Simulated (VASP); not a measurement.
# Zr in VASP: a series of runs

The runs below take Zr through single point, with PBEsol.

All numbers are computed with VASP 6.6.1; they aren't measurements. Logs are shortened: lines on timing, memory, paths and dates and some standing lists are left out, and cuts for length are marked.

### Step 1. The cell of the first run

Symmetry: R-3m, No. 166, trigonal system. Conventional cell: a = 5.154 Å, b = 5.154 Å, c = 3.250 Å, α = 90.00°, β = 90.00°, γ = 120.00°. Zr (site symmetry -3m) has 14 Zr at 3.17 to 3.68 Å within 4.2 Å.

### Step 2. Single point, PBEsol (strained)

INCAR reads:

```
SYSTEM = Zr
PREC = Accurate
ENCUT = 520
EDIFF = 1E-7
ISMEAR = 0
SIGMA = 0.1
LREAL = .False.
LASPH = .True.
NELM = 100
ALGO = Normal
ISIF = 2
LWAVE = .False.
LCHARG = .False.
GGA = PS
NBANDS = 12
```

KPOINTS reads:

```
regular mesh
0
Gamma
  15 15 15
  0 0 0
```

POSCAR reads:

```
Zr
1.0
   -1.8403537000      1.8041537000      1.8403537000
    1.8041537000     -1.8403537000      1.8403537000
    1.8765537000      1.8765537000     -1.8765537000
Zr
1
Direct
    0.0000000000      0.0000000000      0.0000000000
```

Potentials or basis: VASP PAW PBE potentials, release 64 (Zr_sv).

Run with:

```
cat potpaw_PBE.64/Zr_sv/POTCAR > POTCAR
mpirun -np 1 vasp_std > vasp.out
```

OUTCAR:

```text
SYSTEM = Zr
   PREC = Accurate
   ENCUT = 520
   EDIFF = 1E-7
   ISMEAR = 0
   LREAL = .False.
   LASPH = .True.
   NELM = 100
   ISIF = 2
   GGA = PS

 ion  position               nearest neighbor table
   1  0.000  0.000  0.000-

  LATTYP: Found a trigonal (rhomboedric) cell.
 ALAT       =     3.1668239698
 COS(alpha) =    -0.3244324895

  Lattice vectors:

 A1 = (   1.8403537000,  -1.8041537000,  -1.8403537000)
 A2 = (  -1.8041537000,   1.8403537000,  -1.8403537000)
 A3 = (   1.8403537000,   1.8403537000,   1.8041537000)

Analysis of symmetry for initial positions (statically):
=====================================================================
 Subroutine PRICEL returns:
 Original cell was already a primitive cell.

 Routine SETGRP: Setting up the symmetry group for a
 trigonal (rhombohedral) supercell.

 Subroutine GETGRP returns: Found 12 space group operations
 (whereof 12 operations were pure point group operations)
 out of a pool of 12 trial point group operations.

The static configuration has the point symmetry D_3d.

Analysis of symmetry for dynamics (positions and initial velocities):
=====================================================================
 Subroutine PRICEL returns:
 Original cell was already a primitive cell.

 Routine SETGRP: Setting up the symmetry group for a
 trigonal (rhombohedral) supercell.

 Subroutine GETGRP returns: Found 12 space group operations
 (whereof 12 operations were pure point group operations)
 out of a pool of 12 trial point group operations.

The dynamic configuration has the point symmetry D_3d.

 Subroutine INISYM returns: Found 12 space group operations
 (whereof 12 operations are pure point group operations),
 and found     1 'primitive' translations

----------------------------------------------------------------------------------------

                                     Primitive cell

  volume of cell :      24.9252

  direct lattice vectors                    reciprocal lattice vectors
    -1.840353700  1.804153700  1.840353700     0.000000000  0.274385504  0.274385504
     1.804153700 -1.840353700  1.840353700     0.274385504  0.000000000  0.274385504
     1.876553700  1.876553700 -1.876553700     0.269092421  0.269092421  0.005293083

  length of vectors
     3.166823970  3.166823970  3.250286352     0.388039701  0.388039701  0.380590959

  position of ions in fractional coordinates (direct lattice)
     0.000000000  0.000000000  0.000000000

  ion indices of the primitive-cell ions
   primitive index   ion index
                 1           1

----------------------------------------------------------------------------------------

 KPOINTS: regular mesh

Automatic generation of k-mesh.
 Grid dimensions read from file:
 generate k-points for:   15   15   15

 Generating k-lattice:

  Cartesian coordinates                     Fractional coordinates (reciprocal lattice)
     0.000000000  0.018292367  0.018292367     0.066666667  0.000000000  0.000000000
     0.018292367  0.000000000  0.018292367     0.000000000  0.066666667  0.000000000
     0.017939495  0.017939495  0.000352872    -0.000000000 -0.000000000  0.066666667

  Length of vectors
     0.025869313  0.025869313  0.025372731

  Shift w.r.t. Gamma in fractional coordinates (k-lattice)
     0.000000000  0.000000000  0.000000000

 Subroutine IBZKPT returns following result:
 ===========================================

 Found    344 irreducible k-points:

 Following reciprocal coordinates:
            Coordinates               Weight
  0.000000  0.000000  0.000000      1.000000
  0.066667  0.000000  0.000000      6.000000
  0.133333  0.000000  0.000000      6.000000
  0.200000  0.000000  0.000000      6.000000
  0.266667  0.000000  0.000000      6.000000
  0.333333  0.000000  0.000000      6.000000
[... 16 lines left out ...]
  0.333333  0.200000  0.000000     12.000000
  0.400000  0.200000  0.000000      6.000000
 [... further k-points ...]
   k-points           NKPTS =    344   k-points in BZ     NKDIM =    344   number of bands    NBANDS=     12
   number of dos      NEDOS =    301   number of ions     NIONS =      1
   total plane-waves  NPLWV =  13824
   dimension x,y,z NGX =    24 NGY =   24 NGZ =   24
   dimension x,y,z NGXF=    48 NGYF=   48 NGZF=   48
   ions per type =               1
   NGX,Y,Z   is equivalent  to a cutoff of  12.60, 12.60, 12.28 a.u.
   NGXF,Y,Z  is equivalent  to a cutoff of  25.20, 25.20, 24.55 a.u.
 SYSTEM =  Zr
   PREC   = accura    normal or accurate (medium, high low for compatibility)
   ISTART =      0    job   : 0-new  1-cont  2-samecut
   ICHARG =      2    charge: 1-file 2-atom 10-const
   ISPIN  =      1    spin polarized calculation?
   LNONCOLLINEAR =      F non collinear calculations
   LSORBIT =      F    spin-orbit coupling
   LASPH  =      T    aspherical Exc in radial PAW
   ENCUT  =  520.0 eV  38.22 Ry    6.18 a.u.   5.89  5.89  6.04*2*pi/ulx,y,z
   NELM   =    100;   NELMIN=  2; NELMDL= -5     # of ELM steps
   EDIFF  = 0.1E-06   stopping-criterion for ELM
   LREAL  =      F    real-space projection
   EDIFFG = 0.1E-05   stopping-criterion for IOM
   NSW    =      0    number of steps for IOM
   IBRION =     -1    ionic relax: 0-MD 1-quasi-New 2-CG
   NFREE  =      0    steps in history (QN), initial steepest desc. (CG)
   ISIF   =      2    stress and relaxation
   ISYM   =      2    0-nonsym 1-usesym 2-fastsym
   POTIM  = 0.5000    time-step for ionic-motion
   TEBEG  =    0.0;   TEEND  =   0.0 temperature during run
   PSTRESS=    0.0 pullay stress
   NELECT =      12.0000    total number of electrons
   NUPDOWN=      -1.0000    fix difference up-down
   EMIN   =  10.00;   EMAX   =-10.00  energy-range for DOS
   EFERMI =   0.00;   METHOD = LEGACY
   ISMEAR =     0;   SIGMA  =   0.10  broadening in eV -4-tet -1-fermi 0-gaus
   EFERMI_NEDOS =   21; number of points for ismear=-14 and -15
   IALGO  =     38    algorithm
   IMIX   =      4    mixing-type and parameters
     AMIX     =   0.40;   BMIX     =  1.00
     AMIX_MAG =   1.60;   BMIX_MAG =  1.00
  volume/ion in A,a.u.               =      24.93       168.20
  Fermi-wavevector in a.u.,A,eV,Ry     =   1.283086  2.424681 22.399395  1.646309
  Thomas-Fermi vector in A             =   2.415359
   LORBIT       =      0    0 simple, 1 ext, 2 COOP (PROOUT), +10 PAW based schemes
   GGA     = PS    functional components
   LHFCALC =     F    Hartree Fock is set to
   AEXX    =    0.0000 exact exchange contribution
   IVDW    =     0    specifies the selected vdW correction
   LEPSILON=     F    determine dielectric tensor
   LRPA    =     F    only Hartree local field effects (RPA)
 non-spin polarized calculation
 Gauss-broadening in eV      SIGMA  =   0.10
  energy-cutoff  :      520.00
  volume of cell :       24.93
 maximum number of plane-waves:       688
   NGX = 11   NGY = 11   NGZ = 13

 number of electron      12.0000000 magnetization

 Free energy of the ion-electron system (eV)
  ---------------------------------------------------
  ext. energy  EPLUGINS =         0.00000000
  ---------------------------------------------------
  free energy    TOTEN  =        -8.91162780 eV

  energy without entropy =       -8.90031609  energy(sigma->0) =       -8.90597194

 E-fermi :   7.8522     XC(G=0): -10.8896

 val. band max:        7.8477162043   @ k =   0.1333   0.0667   0.1333
 cond. band min:       7.8534078640   @ k =   0.1333   0.1333   0.0667
 fundamental gap:      0.0056916598
 Fermi energy:         7.8522498604

 k-point     1 :       0.0000    0.0000    0.0000
  band No.  band energies     occupation
      1     -40.6924      2.00000
      2     -18.3393      2.00000
      3     -18.2939      2.00000
      4     -18.2939      2.00000
      5       2.5935      2.00000
      6       8.7977      0.00000
      7       8.7977      0.00000
      8       9.1637      0.00000
      9      11.2496      0.00000
     10      11.2496      0.00000
     11      19.8901      0.00000
     12      19.8901      0.00000

 k-point     2 :       0.0667    0.0000    0.0000
  band No.  band energies     occupation
      1     -40.6871      2.00000
      2     -18.3444      2.00000
      3     -18.3312      2.00000
      4     -18.3008      2.00000
      5       2.7373      2.00000
      6       8.7627      0.00000
      7       8.9366      0.00000
      8       9.0857      0.00000
      9      11.0863      0.00000
     10      11.2429      0.00000
     11      20.0234      0.00000
     12      20.1878      0.00000

 k-point     3 :       0.1333    0.0000    0.0000
  band No.  band energies     occupation
      1     -40.6723      2.00000
      2     -18.4355      2.00000
      3     -18.3671      2.00000
      4     -18.3121      2.00000
      5       3.1487      2.00000
      6       8.6076      0.00000
      7       8.8828      0.00000
      8       9.3467      0.00000
      9      10.7812      0.00000
     10      11.2357      0.00000
     11      20.3083      0.00000
     12      20.9738      0.00000
[... 286 lines left out ...]
 k-point    23 :       0.3333    0.2000    0.0000
  band No.  band energies     occupation
      1     -40.5648      2.00000
      2     -18.9940      2.00000
      3     -18.6522      2.00000
      4     -18.4214      2.00000
      5       6.0663      2.00000
      6       7.3943      2.00000
      7       8.1071      0.00031
      8      10.8817      0.00000
      9      11.7761      0.00000
     10      14.6240      0.00000
     11      16.8782      0.00000
     12      18.9197      0.00000

 k-point    24 :       0.4000    0.2000    0.0000
  band No.  band energies     occupation
      1     -40.5605      2.00000
      2     -19.0064      2.00000
      3     -18.6757      2.00000
      4     -18.4225      2.00000
      5       6.0776      2.00000
      6       7.4021      2.00000
      7       8.2239      0.00000
      8      10.9310      0.00000
      9      11.8690      0.00000
     10      15.0887      0.00000
     11      16.3781      0.00000
     12      18.5863      0.00000

 [... further k-points ...]

------------------------ aborting loop because EDIFF is reached ----------------------------------------

  FORCE on cell =-STRESS in cart. coord.  units (eV):
  Direction    XX          YY          ZZ          XY          YZ          ZX
  --------------------------------------------------------------------------------------
  -------------------------------------------------------------------------------------
  Total       -1.5459125     -1.5459125     -1.5459125     -0.0896838      0.0896838      0.0896838
  in kB      -99.3703506    -99.3703506    -99.3703506     -5.7648247      5.7648247      5.7648247
  external PRESSURE =     -99.3703506 kB  Pullay stress =       0.0000000 kB

 VOLUME and BASIS-vectors are now :
 -----------------------------------------------------------------------------
  energy-cutoff  :      520.00
  volume of cell :       24.93
      direct lattice vectors                 reciprocal lattice vectors
    -1.840353700  1.804153700  1.840353700     0.000000000  0.274385504  0.274385504
     1.804153700 -1.840353700  1.840353700     0.274385504  0.000000000  0.274385504
     1.876553700  1.876553700 -1.876553700     0.269092421  0.269092421  0.005293083

 POSITION                                       TOTAL-FORCE (eV/Angst)
 -----------------------------------------------------------------------------------
      0.00000      0.00000      0.00000         0.000000      0.000000      0.000000
 -----------------------------------------------------------------------------------
    total drift:                                0.000000      0.000000      0.000000

  FREE ENERGIE OF THE ION-ELECTRON SYSTEM (eV)
  ---------------------------------------------------
  free  energy   TOTEN  =        -8.9116278015 eV

  energy  without entropy=       -8.9003160882  energy(sigma->0) =       -8.90597194
```

Wall time 34 s (1 thread of Intel Xeon 6975P-C, shared host); peak memory 0.22 GiB.

Results:

* Free energy: -8.9116 eV
* Pressure: -9.9 GPa
* Band gap on the k mesh: zero (band 6 reaches 8.80 eV, above the bottom of band 7 at 7.21 eV)

Levels at points of the mesh, in eV from the Fermi level:
```csv
k point,band 2,band 3,band 4,band 5,band 6,band 7,band 8,band 9,band 10,band 11
"(0.00, 0.00, 0.00)",-26.19,-26.15,-26.15,-5.26,0.95,0.95,1.31,3.40,3.40,12.04
```

Caveat: the cell differs from its parent crystal (strained); the PAW data sets were made with another functional, which shifts forces and pressure a little.

### Step 3. Single point, PBEsol (strained)

INCAR reads:

```
SYSTEM = Zr
  PREC = Accurate
  ENCUT = 520
  EDIFF = 1E-6
  ISMEAR = 0
  SIGMA = 0.1
  LREAL = .False.
  LASPH = .True.
  NELM = 60
  ALGO = Fast
  ISIF = 2
  LWAVE = .False.
  LCHARG = .False.
  GGA = PS
  NBANDS = 12
```

KPOINTS reads:

```
Automatic mesh
0
Gamma
  14 14 14
  0 0 0
```

POSCAR reads:

```
Zr
1.0
   -1.8912147000      1.8951786000      1.8732414000
    1.9131519000     -1.8589786000      1.8589786000
    1.8692775000      1.8370414000     -1.8370414000
Zr
1
Direct
    0.0000000000      0.0000000000      0.0000000000
```

Potentials or basis: VASP PAW PBE potentials, release 64 (Zr_sv).

Run with:

```
cat potpaw_PBE.64/Zr_sv/POTCAR > POTCAR
mpirun -np 1 vasp_std > vasp.out
```

Wall time 1.9 min (1 thread of Intel Xeon 6975P-C, shared host); peak memory 0.32 GiB.

The run converged. Its results:

```
Free energy            : -8.8118 eV
Pressure               : -13.0 GPa
Band gap on the k mesh : zero (band 6 reaches 8.26 eV, above the bottom of band 7 at 6.72 eV)
```

Stress tensor (GPa, compression positive):
```
-12.89   0.27  -0.27
  0.27 -13.02  -0.46
 -0.27  -0.46 -13.02
```

Levels at points of the mesh, in eV from the Fermi level:
| k point | band 4 | band 5 | band 6 | band 7 | band 8 | band 9 |
| --- | --- | --- | --- | --- | --- | --- |
| (0.00, 0.00, 0.00) | -26.33 | -5.15 | 0.85 | 1.11 | 1.14 | 3.13 |
| (0.50, 0.00, 0.00) | -26.35 | -2.48 | -0.60 | 1.11 | 3.31 | 3.86 |
| (0.00, 0.50, 0.00) | -26.34 | -2.48 | -0.47 | 1.09 | 3.13 | 3.76 |
| (0.00, 0.00, 0.50) | -26.36 | -2.46 | -0.43 | 1.22 | 3.03 | 3.64 |
| (0.00, 0.50, 0.50) | -26.37 | -2.44 | -0.53 | 1.33 | 3.15 | 3.67 |
| (0.50, 0.50, 0.50) | -26.78 | -2.08 | -2.05 | 4.78 | 4.81 | 5.07 |

Caveat: the cell differs from its parent crystal (strained); the PAW data sets were made with another functional, which shifts forces and pressure a little.

(Part 1 of 2 ends here.)
